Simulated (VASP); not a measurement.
# SiO2 (P4_2nm) in VASP: single point with PBE

Aim: the single point of SiO2 with PBE.

Everything below comes from runs of VASP 6.6.1. Logs are shortened: lines on timing, memory, paths and dates and some standing lists are left out, and cuts for length are marked.

## (1) The cell of the first run

Symmetry: P4_2nm, No. 102, tetragonal system. The conventional cell has a = 4.230 Å, b = 4.230 Å, c = 2.690 Å, α = 90.00°, β = 90.00°, γ = 90.00°. Si (site symmetry 2mm) has 6 O at 1.74 to 1.84 Å within 2.3 Å. O (site symmetry m) has 3 Si at 1.74 to 1.84 Å and 1 O at 2.31 Å within 2.4 Å.

## (2) Single point, PBE

File INCAR:

```
SYSTEM = SiO2
PREC = Accurate ; ENCUT = 600
EDIFF = 1E-6 ; ISMEAR = 0
SIGMA = 0.01 ; LREAL = .FALSE.
LASPH = .TRUE. ; NELM = 120
ALGO = Normal ; ISIF = 2
LWAVE = .FALSE. ; LCHARG = .FALSE.
GGA = PE ; NBANDS = 25
GGA_COMPAT = .FALSE.
```

File KPOINTS:

```
regular mesh
0
G
  4 4 6
  0 0 0
```

File POSCAR:

```
SiO2
1.0
    4.2300000000      0.0000000000      0.0000000000
    0.0000000000      4.2300000000      0.0000000000
    0.0000000000      0.0000000000      2.6900000000
Si O
2 4
Direct
    0.0000000000      0.0000000000     -0.0092936803
    0.5000000000      0.5000000000      0.4907063197
    0.3070000000      0.3070000000      0.0081571664
    0.6930000000      0.6930000000      0.0081571664
    0.8070000000      0.1930000000      0.5081571664
    0.1930000000      0.8070000000      0.5081571664
```

Potentials or basis: VASP PAW PBE potentials, release 64 (Si, O).

Command:

```console
$ cat potpaw_PBE.64/Si/POTCAR potpaw_PBE.64/O/POTCAR > POTCAR
$ mpirun -np 1 vasp_std > vasp.out
```

OUTCAR:

```text
SYSTEM = SiO2
   PREC = Accurate
   ENCUT = 600
   EDIFF = 1E-6
   ISMEAR = 0
   LREAL = .FALSE.
   LASPH = .TRUE.
   NELM = 120
   ISIF = 2
   GGA = PE

 ion  position               nearest neighbor table
   1  0.000  0.000  0.991-   5 1.74   6 1.74   5 1.81   6 1.81   3 1.84   4 1.84
   2  0.500  0.500  0.491-   3 1.74   4 1.74   3 1.81   4 1.81   5 1.84   6 1.84
   3  0.307  0.307  0.008-   2 1.74   2 1.81   1 1.84
   4  0.693  0.693  0.008-   2 1.74   2 1.81   1 1.84
   5  0.807  0.193  0.508-   1 1.74   1 1.81   2 1.84
   6  0.193  0.807  0.508-   1 1.74   1 1.81   2 1.84

  LATTYP: Found a simple tetragonal cell.
 ALAT       =     4.2300000000
 C/A-ratio  =     0.6359338061

  Lattice vectors:

 A1 = (   4.2300000000,   0.0000000000,   0.0000000000)
 A2 = (   0.0000000000,   4.2300000000,   0.0000000000)
 A3 = (   0.0000000000,   0.0000000000,   2.6900000000)

Analysis of symmetry for initial positions (statically):
=====================================================================
 Subroutine PRICEL returns:
 Original cell was already a primitive cell.

 Routine SETGRP: Setting up the symmetry group for a
 simple tetragonal supercell.

 Subroutine GETGRP returns: Found  8 space group operations
 (whereof  4 operations were pure point group operations)
 out of a pool of 16 trial point group operations.

The static configuration has the point symmetry C_2v.
 The point group associated with its full space group is C_4v.

Analysis of symmetry for dynamics (positions and initial velocities):
=====================================================================
 Subroutine PRICEL returns:
 Original cell was already a primitive cell.

 Routine SETGRP: Setting up the symmetry group for a
 simple tetragonal supercell.

 Subroutine GETGRP returns: Found  8 space group operations
 (whereof  4 operations were pure point group operations)
 out of a pool of 16 trial point group operations.

The dynamic configuration has the point symmetry C_2v.
 The point group associated with its full space group is C_4v.

 Subroutine INISYM returns: Found  8 space group operations
 (whereof  4 operations are pure point group operations),
 and found     1 'primitive' translations

----------------------------------------------------------------------------------------

                                     Primitive cell

  volume of cell :      48.1319

  direct lattice vectors                    reciprocal lattice vectors
     4.230000000  0.000000000  0.000000000     0.236406619  0.000000000  0.000000000
     0.000000000  4.230000000  0.000000000     0.000000000  0.236406619  0.000000000
     0.000000000  0.000000000  2.690000000     0.000000000  0.000000000  0.371747212

  length of vectors
     4.230000000  4.230000000  2.690000000     0.236406619  0.236406619  0.371747212

  position of ions in fractional coordinates (direct lattice)
     0.000000000  0.000000000  0.990706320
     0.500000000  0.500000000  0.490706320
     0.307000000  0.307000000  0.008157166
     0.693000000  0.693000000  0.008157166
     0.807000000  0.193000000  0.508157166
     0.193000000  0.807000000  0.508157166

  ion indices of the primitive-cell ions
   primitive index   ion index
                 1           1
                 2           2
                 3           3
                 4           4
                 5           5
                 6           6

----------------------------------------------------------------------------------------

 KPOINTS: regular mesh

Automatic generation of k-mesh.
 Grid dimensions read from file:
 generate k-points for:    4    4    6

 Generating k-lattice:

  Cartesian coordinates                     Fractional coordinates (reciprocal lattice)
     0.059101655  0.000000000  0.000000000     0.250000000  0.000000000  0.000000000
     0.000000000  0.059101655  0.000000000     0.000000000  0.250000000  0.000000000
     0.000000000  0.000000000  0.061957869     0.000000000  0.000000000  0.166666667

  Length of vectors
     0.059101655  0.059101655  0.061957869

  Shift w.r.t. Gamma in fractional coordinates (k-lattice)
     0.000000000  0.000000000  0.000000000

 Subroutine IBZKPT returns following result:
 ===========================================

 Found     24 irreducible k-points:

 Following reciprocal coordinates:
            Coordinates               Weight
  0.000000  0.000000  0.000000      1.000000
  0.250000  0.000000  0.000000      4.000000
  0.500000  0.000000  0.000000      2.000000
  0.250000  0.250000  0.000000      4.000000
  0.500000  0.250000  0.000000      4.000000
  0.500000  0.500000  0.000000      1.000000
[... 16 lines left out ...]
  0.500000  0.250000  0.500000      4.000000
  0.500000  0.500000  0.500000      1.000000
   k-points           NKPTS =     24   k-points in BZ     NKDIM =     24   number of bands    NBANDS=     25
   number of dos      NEDOS =    301   number of ions     NIONS =      6
   total plane-waves  NPLWV =  31104
   dimension x,y,z NGX =    36 NGY =   36 NGZ =   24
   dimension x,y,z NGXF=    72 NGYF=   72 NGZF=   48
   ions per type =               2   4
   NGX,Y,Z   is equivalent  to a cutoff of  14.15, 14.15, 14.83 a.u.
   NGXF,Y,Z  is equivalent  to a cutoff of  28.30, 28.30, 29.66 a.u.
 SYSTEM =  SiO2
   PREC   = accura    normal or accurate (medium, high low for compatibility)
   ISTART =      0    job   : 0-new  1-cont  2-samecut
   ICHARG =      2    charge: 1-file 2-atom 10-const
   ISPIN  =      1    spin polarized calculation?
   LNONCOLLINEAR =      F non collinear calculations
   LSORBIT =      F    spin-orbit coupling
   LASPH  =      T    aspherical Exc in radial PAW
   ENCUT  =  600.0 eV  44.10 Ry    6.64 a.u.   8.45  8.45  5.37*2*pi/ulx,y,z
   NELM   =    120;   NELMIN=  2; NELMDL= -5     # of ELM steps
   EDIFF  = 0.1E-05   stopping-criterion for ELM
   LREAL  =      F    real-space projection
   EDIFFG = 0.1E-04   stopping-criterion for IOM
   NSW    =      0    number of steps for IOM
   IBRION =     -1    ionic relax: 0-MD 1-quasi-New 2-CG
   NFREE  =      0    steps in history (QN), initial steepest desc. (CG)
   ISIF   =      2    stress and relaxation
   ISYM   =      2    0-nonsym 1-usesym 2-fastsym
   POTIM  = 0.5000    time-step for ionic-motion
   TEBEG  =    0.0;   TEEND  =   0.0 temperature during run
   PSTRESS=    0.0 pullay stress
   NELECT =      32.0000    total number of electrons
   NUPDOWN=      -1.0000    fix difference up-down
   EMIN   =  10.00;   EMAX   =-10.00  energy-range for DOS
   EFERMI =   0.00;   METHOD = LEGACY
   ISMEAR =     0;   SIGMA  =   0.01  broadening in eV -4-tet -1-fermi 0-gaus
   EFERMI_NEDOS =   21; number of points for ismear=-14 and -15
   IALGO  =     38    algorithm
   IMIX   =      4    mixing-type and parameters
     AMIX     =   0.40;   BMIX     =  1.00
     AMIX_MAG =   1.60;   BMIX_MAG =  1.00
  volume/ion in A,a.u.               =       8.02        54.14
  Fermi-wavevector in a.u.,A,eV,Ry     =   1.428830  2.700097 27.777035  2.041554
  Thomas-Fermi vector in A             =   2.548849
   LORBIT       =      0    0 simple, 1 ext, 2 COOP (PROOUT), +10 PAW based schemes
   GGA     = PE    functional components
   LHFCALC =     F    Hartree Fock is set to
   AEXX    =    0.0000 exact exchange contribution
   IVDW    =     0    specifies the selected vdW correction
   LEPSILON=     F    determine dielectric tensor
   LRPA    =     F    only Hartree local field effects (RPA)
 non-spin polarized calculation
 Gauss-broadening in eV      SIGMA  =   0.01
  energy-cutoff  :      600.00
  volume of cell :       48.13
 maximum number of plane-waves:      1634
 NGX is ok and might be reduce to    36

 number of electron      32.0000021 magnetization

 Free energy of the ion-electron system (eV)
  ---------------------------------------------------
  ext. energy  EPLUGINS =         0.00000000
  ---------------------------------------------------
  free energy    TOTEN  =       -46.28079440 eV

  energy without entropy =      -46.28079440  energy(sigma->0) =      -46.28079440

 E-fermi :   7.8088     XC(G=0): -12.0947

 val. band max:        7.7653437497   @ k =   0.0000   0.0000   0.0000
 cond. band min:      12.8261010526   @ k =   0.0000   0.0000   0.0000
 fundamental gap:      5.0607573029
 Fermi energy:         7.8087731261

 k-point     1 :       0.0000    0.0000    0.0000
  band No.  band energies     occupation
      1     -14.4735      2.00000
      2     -10.9980      2.00000
      3     -10.9980      2.00000
      4     -10.8417      2.00000
      5      -2.8489      2.00000
      6       1.5146      2.00000
[... 17 lines left out ...]
     24      21.5006      0.00000
     25      23.1284      0.00000

 k-point     2 :       0.2500    0.0000    0.0000
  band No.  band energies     occupation
      1     -14.1634      2.00000
      2     -12.0669      2.00000
      3     -10.8499      2.00000
      4     -10.3910      2.00000
      5      -2.4254      2.00000
      6       0.2272      2.00000
[... 17 lines left out ...]
     24      20.9704      0.00000
     25      22.7487      0.00000

 k-point     3 :       0.5000    0.0000    0.0000
  band No.  band energies     occupation
      1     -13.2917      2.00000
      2     -13.2917      2.00000
      3     -10.5235      2.00000
      4     -10.5235      2.00000
      5      -1.3247      2.00000
      6      -1.3247      2.00000
[... 17 lines left out ...]
     24      21.1109      0.00000
     25      22.4389      0.00000

 k-point     4 :       0.2500    0.2500    0.0000
  band No.  band energies     occupation
      1     -13.8744      2.00000
      2     -12.2391      2.00000
      3     -11.1653      2.00000
      4     -10.4448      2.00000
      5      -1.9107      2.00000
      6       0.3161      2.00000
[... 17 lines left out ...]
     24      20.6874      0.00000
     25      22.6762      0.00000

 k-point     5 :       0.5000    0.2500    0.0000
  band No.  band energies     occupation
      1     -13.0928      2.00000
      2     -13.0928      2.00000
      3     -10.8903      2.00000
      4     -10.8903      2.00000
      5      -0.7422      2.00000
      6      -0.7422      2.00000
[... 17 lines left out ...]
     24      21.5156      0.00000
     25      21.8759      0.00000

 k-point     6 :       0.5000    0.5000    0.0000
  band No.  band energies     occupation
      1     -12.8158      2.00000
      2     -12.8158      2.00000
      3     -11.3236      2.00000
      4     -11.3236      2.00000
      5       0.0460      2.00000
      6       0.0460      2.00000
[... 17 lines left out ...]
     24      21.1988      0.00000
     25      22.1990      0.00000
[... 393 lines left out ...]
 k-point    21 :       0.5000    0.0000    0.5000
  band No.  band energies     occupation
      1     -11.6621      2.00000
      2     -11.6621      2.00000
      3     -10.4818      2.00000
      4     -10.4818      2.00000
      5      -1.4757      2.00000
      6      -1.4757      2.00000
[... 17 lines left out ...]
     24      21.9135      0.00000
     25      22.1686      0.00000

 k-point    22 :       0.2500    0.2500    0.5000
  band No.  band energies     occupation
      1     -11.7515      2.00000
      2     -11.6762      2.00000
      3     -10.4607      2.00000
      4     -10.3278      2.00000
      5      -2.3738      2.00000
      6      -1.3920      2.00000
[... 17 lines left out ...]
     24      21.9484      0.00000
     25      22.1970      0.00000

 k-point    23 :       0.5000    0.2500    0.5000
  band No.  band energies     occupation
      1     -11.6419      2.00000
      2     -11.6157      2.00000
      3     -10.4559      2.00000
      4     -10.4559      2.00000
      5      -2.3617      2.00000
      6      -2.1926      2.00000
[... 17 lines left out ...]
     24      21.3629      0.00000
     25      22.8774      0.00000

 k-point    24 :       0.5000    0.5000    0.5000
  band No.  band energies     occupation
      1     -11.6136      2.00000
      2     -11.5759      2.00000
      3     -10.4298      2.00000
      4     -10.4298      2.00000
      5      -2.8448      2.00000
      6      -2.6649      2.00000
[... 17 lines left out ...]
     24      21.8886      0.00000
     25      22.8185      0.00000

------------------------ aborting loop because EDIFF is reached ----------------------------------------

  FORCE on cell =-STRESS in cart. coord.  units (eV):
  Direction    XX          YY          ZZ          XY          YZ          ZX
  --------------------------------------------------------------------------------------
  -------------------------------------------------------------------------------------
  Total        0.2925900      0.2925900      0.4758295      0.0000000      0.0000000      0.0000000
  in kB        9.7395090      9.7395090     15.8390434      0.0000000      0.0000000      0.0000000
  external PRESSURE =      11.7726871 kB  Pullay stress =       0.0000000 kB

 VOLUME and BASIS-vectors are now :
 -----------------------------------------------------------------------------
  energy-cutoff  :      600.00
  volume of cell :       48.13
      direct lattice vectors                 reciprocal lattice vectors
     4.230000000  0.000000000  0.000000000     0.236406619  0.000000000  0.000000000
     0.000000000  4.230000000  0.000000000     0.000000000  0.236406619  0.000000000
     0.000000000  0.000000000  2.690000000     0.000000000  0.000000000  0.371747212

 POSITION                                       TOTAL-FORCE (eV/Angst)
 -----------------------------------------------------------------------------------
      0.00000      0.00000      2.66500         0.000000      0.000000      1.047121
      2.11500      2.11500      1.32000         0.000000      0.000000      1.047121
      1.29861      1.29861      0.02194        -0.085978     -0.085978     -0.523561
      2.93139      2.93139      0.02194         0.085978      0.085978     -0.523561
      3.41361      0.81639      1.36694        -0.085978      0.085978     -0.523561
      0.81639      3.41361      1.36694         0.085978     -0.085978     -0.523561
 -----------------------------------------------------------------------------------
    total drift:                               -0.000000     -0.000000      0.000539

  FREE ENERGIE OF THE ION-ELECTRON SYSTEM (eV)
  ---------------------------------------------------
  free  energy   TOTEN  =       -46.2807943969 eV

  energy  without entropy=      -46.2807943969  energy(sigma->0) =      -46.28079440
```

Run time: 49 s. Hardware: 1 thread of Intel Xeon 8259CL, shared host; peak memory 0.18 GiB.

What came out:

```yaml
Free_energy: -46.2808 eV
Pressure: 1.2 GPa
Largest_force: 1.047 eV/Å
Band_gap_on_the_k_mesh: 5.06 eV
```

Forces in eV/Å, atoms in the order of the input:
```
Si   0.000  0.000  1.047
Si   0.000  0.000  1.047
O   -0.086 -0.086 -0.524
O    0.086  0.086 -0.524
O   -0.086  0.086 -0.524
O    0.086 -0.086 -0.524
```

Levels at points of the mesh, in eV from the valence-band top:
| k point | band 13 | band 14 | band 15 | band 16 | band 17 | band 18 | band 19 | band 20 |
| --- | --- | --- | --- | --- | --- | --- | --- | --- |
| (0.00, 0.00, 0.00) | -2.50 | -0.85 | -0.85 | 0.00 | 5.06 | 6.58 | 8.31 | 8.31 |
| (0.50, 0.00, 0.00) | -2.60 | -2.60 | -1.05 | -1.05 | 7.31 | 7.31 | 8.89 | 8.89 |
| (0.50, 0.50, 0.00) | -2.53 | -2.53 | -2.17 | -2.17 | 7.01 | 7.01 | 9.79 | 9.79 |
| (0.00, 0.00, 0.50) | -2.89 | -2.89 | -2.57 | -2.57 | 8.65 | 8.65 | 12.23 | 12.23 |
| (0.50, 0.00, 0.50) | -2.21 | -2.21 | -1.67 | -1.67 | 8.46 | 8.46 | 9.48 | 9.48 |
| (0.50, 0.50, 0.50) | -1.73 | -1.73 | -1.51 | -1.44 | 6.76 | 6.93 | 10.71 | 10.71 |

Caveat: forces of over 1 eV/Å act on the atoms, so gaps and moduli don't describe the material at rest.
